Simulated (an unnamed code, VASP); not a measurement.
One calculation of TaAs, two programs

```
Ta As
1.0
     2.82027    0.00000    0.00000
     0.00000    2.82027    0.00000
     0.00000    0.00000    5.15030
Ta As
1 1
Direct
  0.00000 0.00000 0.00000
  0.00000 0.00000 0.50000
```

Alike in both runs: functional PBE; k mesh 20 × 20 × 12; occupations gaussian, width 0.1 eV; no spin polarisation.

The unnamed code relaxed the structure, and its values are those at the end. VASP's run is a single point on that final structure, the one shown.

|  | VASP | unnamed code |
| --- | --- | --- |
| version | VASP 6.6.1 | unnamed code |
| potentials or method | VASP PAW PBE potentials, release 64 (Ta_pv, As) | scalar-relativistic, plane waves, PAW |
| plane-wave cutoff (eV) | 520 | 420 |
| valence electrons in the cell | 16 | 28 |

VASP gave:

| Item | Value |
| --- | --- |
| gap on the k mesh at the Fermi level (eV) | none |
| pressure (GPa) | 0.2 |

Task: What did the unnamed code give for the same quantities?

Result: gap on the k mesh at the Fermi level (eV): none; pressure (GPa): 0.0.

A gap of «none» marks a metal or a gap that the smearing closes. VASP's potentials hold 16 valence electrons a cell and the unnamed code's 28, so a difference there can come from the potentials and not from the codes.

Neither program's run includes spin-orbit coupling.

Run times:

|  | unnamed code | VASP |
| --- | --- | --- |
| wall time | 107 s | not given |
| run on | 1 thread | 1 core |
| processor | AMD EPYC 7B13 (Zen 3) | Intel Xeon Platinum 8488C (Sapphire Rapids) |
| launch command | `dft run input.yaml --threads 1 --pin off --max-ram 2560MiB --backend cpu --events-out ev --progress --plain --runs-dir out` | `mpirun -np 1 vasp_std > vasp.out` |

Each time is that of a single run on a host shared with other jobs, which can slow it. The unnamed code's time covers its whole relaxation, of 6 steps. The unnamed code was a development build.
